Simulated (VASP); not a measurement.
Set up this calculation in VASP 6.6.1, as the native input.

```
Task                   : relaxation of cell and atoms
Functional             : revPBE
Dispersion             : D3(BJ)
Potentials or basis    : VASP PAW PBE potentials, release 64 (Ti_sv, C)
Cutoff                 : 600 eV
k mesh                 : 10 × 10 × 10
Occupations            : fermi-dirac, width 0.05 eV
Spin                   : no spin polarisation
Dipole correction      : no
Further INCAR settings : ALGO = Normal; EDIFF = 1e-07; IBRION = 2; EDIFFG = -0.01; NSW = 60; ISIF = 3
```

The structure of TiC lies in POSCAR:

```
TiC
1.0
    3.0420900000      0.0000000000      0.0000000000
   -1.5210400000      2.6345200000      0.0000000000
    0.0000000000      0.0000000000      2.6979700000
Ti C
1 1
Direct
    0.0000000000      0.0000000000      0.5000000000
    0.3333300000      0.6666700000      0.0000000000
```

These files were run (other wordings do the same):

INCAR

```
  ALGO = Normal
  EDIFF = 1E-7
  EDIFFG = -0.01
  ENCUT = 600
  GGA = RE
  IBRION = 2
  ISIF = 3
  ISMEAR = -1
  IVDW = 12
  LASPH = T
  LCHARG = F
  LREAL = F
  LWAVE = F
  NELM = 60
  NSW = 60
  PREC = Accurate
  SIGMA = 0.05
```

KPOINTS

```
k-points
0
Gamma
  10 10 10
```

Potentials or basis: VASP PAW PBE potentials, release 64 (Ti_sv, C).

Command:

```console
$ cat potpaw_PBE.64/Ti_sv/POTCAR potpaw_PBE.64/C/POTCAR > POTCAR
$ mpirun -np 1 vasp_std > vasp.out
```

It gave:

```yaml
Relaxed_volume: 10.34 Å³/atom
Relaxed_cell: a = 2.988 Å, b = 2.988 Å, c = 2.675 Å, α = 90.00°, β = 90.00°, γ = 120.00°
Space_group_after_relaxing_to_0.05_Å: P-6m2 (No. 187)
Energy_gained_by_relaxing: 13.5 meV/atom
Ionic_steps: 7
Pressure_after_relaxing: 0.1 GPa
Dispersion_energy_per_atom: -0.837 eV
```

Caveat: the PAW data sets were made with another functional, which shifts forces and pressure a little; pairwise dispersion overbinds metals, which lowers pressure and volume.

Wall time 78 s on 1 thread of Intel(R) Xeon(R) 6975P-C (Granite Rapids), on a shared host, peak memory 0.21 GiB.
